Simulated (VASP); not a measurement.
# SiO2 in VASP: notebook

SiO2 is run at these levels: PBE, r2SCAN, HSE06; tasks: single point.

All numbers are computed with VASP 6.6.1; they aren't measurements. Logs are shortened: lines on timing, memory, paths and dates and some standing lists are left out, and cuts for length are marked.

## (1) The cell of the first run

The structure is trigonal, space group R-3m (No. 166). Conventional cell: a = 3.202 Å, b = 3.202 Å, c = 7.944 Å, α = 90.00°, β = 90.00°, γ = 120.00°. Within 2.6 Å of Si (site symmetry -3m) lie 8 O at 1.96 to 1.99 Å. O (site symmetry 3m) has 4 Si at 1.96 to 1.99 Å and 6 O at 2.27 to 2.28 Å within 2.6 Å.

## (2) Single point, PBE (strain along [111] +1.3%)

Input file INCAR:

```
PREC = Accurate
ENCUT = 520
EDIFF = 1E-6
ISMEAR = -1
SIGMA = 0.02
LREAL = False
LASPH = True
NELM = 100
ALGO = Normal
ISIF = 2
LWAVE = False
LCHARG = False
GGA = PE
NBANDS = 15
```

Input file KPOINTS:

```
Automatic mesh
0
Gamma
  10 10 10
```

Input file POSCAR:

```
SiO2
1.0
    0.0194718544      2.2836409658      2.2836409658
    2.2836409658      0.0194718544      2.2836409658
    2.2836409658      2.2836409658      0.0194718544
Si O
1 2
Direct
    0.0000000000      0.0000000000      0.0000000000
    0.2503658963      0.2503658963      0.2503658963
    0.7496341037      0.7496341037      0.7496341037
```

Potentials or basis: VASP PAW PBE potentials, release 64 (Si, O).

Launch:

```
$ cat potpaw_PBE.64/Si/POTCAR potpaw_PBE.64/O/POTCAR > POTCAR
$ mpirun -np 1 vasp_std > vasp.out
```

OUTCAR:

```text
PREC = Accurate
   ENCUT = 520
   EDIFF = 1E-6
   ISMEAR = -1
   LREAL = False
   LASPH = True
   NELM = 100
   ISIF = 2
   GGA = PE

 ion  position               nearest neighbor table
   1  0.000  0.000  0.000-   2 1.96   2 1.96   2 1.96   3 1.96   3 1.96   3 1.96   3 1.99   2 1.99

   2  0.250  0.250  0.250-   1 1.96   1 1.96   1 1.96   1 1.99
   3  0.750  0.750  0.750-   1 1.96   1 1.96   1 1.96   1 1.99

  LATTYP: Found a trigonal (rhomboedric) cell.
 ALAT       =     3.2296147254
 COS(alpha) =     0.5085081853

  Lattice vectors:

 A1 = (   0.0194718544,   2.2836409658,   2.2836409658)
 A2 = (   2.2836409658,   0.0194718544,   2.2836409658)
 A3 = (   2.2836409658,   2.2836409658,   0.0194718544)

Analysis of symmetry for initial positions (statically):
=====================================================================
 Subroutine PRICEL returns:
 Original cell was already a primitive cell.

 Routine SETGRP: Setting up the symmetry group for a
 trigonal (rhombohedral) supercell.

 Subroutine GETGRP returns: Found 12 space group operations
 (whereof 12 operations were pure point group operations)
 out of a pool of 12 trial point group operations.

The static configuration has the point symmetry D_3d.

Analysis of symmetry for dynamics (positions and initial velocities):
=====================================================================
 Subroutine PRICEL returns:
 Original cell was already a primitive cell.

 Routine SETGRP: Setting up the symmetry group for a
 trigonal (rhombohedral) supercell.

 Subroutine GETGRP returns: Found 12 space group operations
 (whereof 12 operations were pure point group operations)
 out of a pool of 12 trial point group operations.

The dynamic configuration has the point symmetry D_3d.

 Subroutine INISYM returns: Found 12 space group operations
 (whereof 12 operations are pure point group operations),
 and found     1 'primitive' translations

----------------------------------------------------------------------------------------

                                     Primitive cell

  volume of cell :      23.5138

  direct lattice vectors                    reciprocal lattice vectors
     0.019471854  2.283640966  2.283640966    -0.221769044  0.219894079  0.219894079
     2.283640966  0.019471854  2.283640966     0.219894079 -0.221769044  0.219894079
     2.283640966  2.283640966  0.019471854     0.219894079  0.219894079 -0.221769044

  length of vectors
     3.229614725  3.229614725  3.229614725     0.381953297  0.381953297  0.381953297

  position of ions in fractional coordinates (direct lattice)
     0.000000000  0.000000000  0.000000000
     0.250365896  0.250365896  0.250365896
     0.749634104  0.749634104  0.749634104

  ion indices of the primitive-cell ions
   primitive index   ion index
                 1           1
                 2           2
                 3           3

----------------------------------------------------------------------------------------

 KPOINTS: Automatic mesh

Automatic generation of k-mesh.
 Grid dimensions read from file:
 generate k-points for:   10   10   10

 Generating k-lattice:

  Cartesian coordinates                     Fractional coordinates (reciprocal lattice)
    -0.022176904  0.021989408  0.021989408     0.100000000  0.000000000  0.000000000
     0.021989408 -0.022176904  0.021989408     0.000000000  0.100000000  0.000000000
     0.021989408  0.021989408 -0.022176904     0.000000000  0.000000000  0.100000000

  Length of vectors
     0.038195330  0.038195330  0.038195330

  Shift w.r.t. Gamma in fractional coordinates (k-lattice)
     0.000000000  0.000000000  0.000000000

 Subroutine IBZKPT returns following result:
 ===========================================

 Found    116 irreducible k-points:

 Following reciprocal coordinates:
            Coordinates               Weight
  0.000000  0.000000  0.000000      1.000000
  0.100000  0.000000  0.000000      6.000000
  0.200000  0.000000  0.000000      6.000000
  0.300000  0.000000  0.000000      6.000000
  0.400000 -0.000000 -0.000000      6.000000
  0.500000  0.000000  0.000000      3.000000
[... 16 lines left out ...]
  0.300000  0.300000 -0.000000      6.000000
  0.400000  0.300000 -0.000000     12.000000
 [... further k-points ...]
   k-points           NKPTS =    116   k-points in BZ     NKDIM =    116   number of bands    NBANDS=     15
   number of dos      NEDOS =    301   number of ions     NIONS =      3
   total plane-waves  NPLWV =  13824
   dimension x,y,z NGX =    24 NGY =   24 NGZ =   24
   dimension x,y,z NGXF=    48 NGYF=   48 NGZF=   48
   ions per type =               1   2
   NGX,Y,Z   is equivalent  to a cutoff of  12.35, 12.35, 12.35 a.u.
   NGXF,Y,Z  is equivalent  to a cutoff of  24.71, 24.71, 24.71 a.u.
 SYSTEM =  unknown system
   PREC   = accura    normal or accurate (medium, high low for compatibility)
   ISTART =      0    job   : 0-new  1-cont  2-samecut
   ICHARG =      2    charge: 1-file 2-atom 10-const
   ISPIN  =      1    spin polarized calculation?
   LNONCOLLINEAR =      F non collinear calculations
   LSORBIT =      F    spin-orbit coupling
   LASPH  =      T    aspherical Exc in radial PAW
   ENCUT  =  520.0 eV  38.22 Ry    6.18 a.u.   6.00  6.00  6.00*2*pi/ulx,y,z
   NELM   =    100;   NELMIN=  2; NELMDL= -5     # of ELM steps
   EDIFF  = 0.1E-05   stopping-criterion for ELM
   LREAL  =      F    real-space projection
   EDIFFG = 0.1E-04   stopping-criterion for IOM
   NSW    =      0    number of steps for IOM
   IBRION =     -1    ionic relax: 0-MD 1-quasi-New 2-CG
   NFREE  =      0    steps in history (QN), initial steepest desc. (CG)
   ISIF   =      2    stress and relaxation
   ISYM   =      2    0-nonsym 1-usesym 2-fastsym
   POTIM  = 0.5000    time-step for ionic-motion
   TEBEG  =    0.0;   TEEND  =   0.0 temperature during run
   PSTRESS=    0.0 pullay stress
   NELECT =      16.0000    total number of electrons
   NUPDOWN=      -1.0000    fix difference up-down
   EMIN   =  10.00;   EMAX   =-10.00  energy-range for DOS
   EFERMI =   0.00;   METHOD = LEGACY
   ISMEAR =    -1;   SIGMA  =   0.02  broadening in eV -4-tet -1-fermi 0-gaus
   EFERMI_NEDOS =   21; number of points for ismear=-14 and -15
   IALGO  =     38    algorithm
   IMIX   =      4    mixing-type and parameters
     AMIX     =   0.40;   BMIX     =  1.00
     AMIX_MAG =   1.60;   BMIX_MAG =  1.00
  volume/ion in A,a.u.               =       7.84        52.89
  Fermi-wavevector in a.u.,A,eV,Ry     =   1.439927  2.721067 28.210176  2.073389
  Thomas-Fermi vector in A             =   2.558728
   LORBIT       =      0    0 simple, 1 ext, 2 COOP (PROOUT), +10 PAW based schemes
   GGA     = PE    functional components
   LHFCALC =     F    Hartree Fock is set to
   AEXX    =    0.0000 exact exchange contribution
   IVDW    =     0    specifies the selected vdW correction
   LEPSILON=     F    determine dielectric tensor
   LRPA    =     F    only Hartree local field effects (RPA)
 non-spin polarized calculation
  energy-cutoff  :      520.00
  volume of cell :       23.51
 maximum number of plane-waves:       643
   NGX = 13   NGY = 13   NGZ = 13

 number of electron      16.0000014 magnetization

 Free energy of the ion-electron system (eV)
  ---------------------------------------------------
  ext. energy  EPLUGINS =         0.00000000
  ---------------------------------------------------
  free energy    TOTEN  =       -19.91938404 eV

  energy without entropy =      -19.91938404  energy(sigma->0) =      -19.91938404

 E-fermi :   9.9359     XC(G=0): -12.3505

 val. band max:        9.4530020952   @ k =   0.5000   0.5000  -0.0000
 cond. band min:      11.5011283025   @ k =   0.5000   0.5000  -0.0000
 fundamental gap:      2.0481262072
 Fermi energy:         9.9358519375

 k-point     1 :       0.0000    0.0000    0.0000
  band No.  band energies     occupation
      1     -13.3736      2.00000
      2      -6.6111      2.00000
      3       3.6764      2.00000
      4       3.7350      2.00000
      5       3.7350      2.00000
      6       7.1512      2.00000
      7       7.1512      2.00000
      8       7.3298      2.00000
      9      11.5068      0.00000
     10      15.1300      0.00000
     11      15.4939      0.00000
     12      15.4939      0.00000
     13      21.8769      0.00000
     14      21.8769      0.00000
     15      24.2035      0.00000

 k-point     2 :       0.1000    0.0000    0.0000
  band No.  band energies     occupation
      1     -13.2307      2.00000
      2      -6.7933      2.00000
      3       3.6067      2.00000
      4       3.6932      2.00000
      5       3.7376      2.00000
      6       6.6240      2.00000
      7       6.9741      2.00000
      8       7.1268      2.00000
      9      12.2141      0.00000
     10      15.3776      0.00000
     11      15.5923      0.00000
     12      15.7582      0.00000
     13      22.1475      0.00000
     14      22.1578      0.00000
     15      24.7575      0.00000

 k-point     3 :       0.2000    0.0000    0.0000
  band No.  band energies     occupation
      1     -12.8092      2.00000
      2      -7.3212      2.00000
      3       3.2596      2.00000
      4       3.7414      2.00000
      5       3.7658      2.00000
      6       5.6967      2.00000
      7       6.5070      2.00000
      8       6.6237      2.00000
      9      13.5034      0.00000
     10      16.0289      0.00000
     11      16.2191      0.00000
     12      16.5283      0.00000
     13      22.7802      0.00000
     14      22.8238      0.00000
     15      25.8812      0.00000
[... 343 lines left out ...]
 k-point    23 :       0.3000    0.3000   -0.0000
  band No.  band energies     occupation
      1     -11.8439      2.00000
      2      -7.9353      2.00000
      3       0.8239      2.00000
      4       1.9947      2.00000
      5       2.0538      2.00000
      6       7.3062      2.00000
      7       8.0122      2.00000
      8       8.1142      2.00000
      9      12.2913      0.00000
     10      15.7110      0.00000
     11      19.4898      0.00000
     12      19.6730      0.00000
     13      22.3392      0.00000
     14      24.3035      0.00000
     15      29.7563      0.00000

 k-point    24 :       0.4000    0.3000   -0.0000
  band No.  band energies     occupation
      1     -11.3253      2.00000
      2      -8.3053      2.00000
      3      -0.1967      2.00000
      4       1.8103      2.00000
      5       1.8408      2.00000
      6       7.8205      2.00000
      7       8.0836      2.00000
      8       8.1301      2.00000
      9      12.3350      0.00000
     10      16.6178      0.00000
     11      20.4417      0.00000
     12      20.5288      0.00000
     13      21.7727      0.00000
     14      24.9886      0.00000
     15      28.8353      0.00000

 [... further k-points ...]

------------------------ aborting loop because EDIFF is reached ----------------------------------------

  FORCE on cell =-STRESS in cart. coord.  units (eV):
  Direction    XX          YY          ZZ          XY          YZ          ZX
  --------------------------------------------------------------------------------------
  -------------------------------------------------------------------------------------
  Total        0.9543211      0.9543211      0.9543211      0.1427913      0.1427913      0.1427913
  in kB       65.0252389     65.0252389     65.0252389      9.7294693      9.7294693      9.7294693
  external PRESSURE =      65.0252389 kB  Pullay stress =       0.0000000 kB

 VOLUME and BASIS-vectors are now :
 -----------------------------------------------------------------------------
  energy-cutoff  :      520.00
  volume of cell :       23.51
      direct lattice vectors                 reciprocal lattice vectors
     0.019471854  2.283640966  2.283640966    -0.221769044  0.219894079  0.219894079
     2.283640966  0.019471854  2.283640966     0.219894079 -0.221769044  0.219894079
     2.283640966  2.283640966  0.019471854     0.219894079  0.219894079 -0.221769044

 POSITION                                       TOTAL-FORCE (eV/Angst)
 -----------------------------------------------------------------------------------
      0.00000      0.00000      0.00000        -0.000000      0.000000     -0.000000
      1.14837      1.14837      1.14837        -0.007441     -0.007441     -0.007441
      3.43839      3.43839      3.43839         0.007441      0.007441      0.007441
 -----------------------------------------------------------------------------------
    total drift:                               -0.000000     -0.000000     -0.000000

  FREE ENERGIE OF THE ION-ELECTRON SYSTEM (eV)
  ---------------------------------------------------
  free  energy   TOTEN  =       -19.9193840375 eV

  energy  without entropy=      -19.9193840375  energy(sigma->0) =      -19.91938404
```

Run time: 19 s. Hardware: 1 thread of Intel Xeon Platinum 8488C (Sapphire Rapids), shared host; peak memory 0.15 GiB.

What came out:

- Free energy: -19.9194 eV
- Pressure: 6.5 GPa
- Largest force: 0.013 eV/Å
- Band gap on the k mesh: 2.05 eV

Forces in eV/Å, atoms in the order of the input:
```
Si   0.000  0.000  0.000
O   -0.007 -0.007 -0.007
O    0.007  0.007  0.007
```

Stress tensor (GPa, compression positive):
```
6.50 0.97 0.97
0.97 6.50 0.97
0.97 0.97 6.50
```

Caveat: the cell differs from its parent crystal (strain along [111] +1.3%); the cell stands under pressure; the structure was generated, so it needn't be the stable form of SiO2. A k mesh can miss the band edges.

(Part 1 of 2 ends here.)
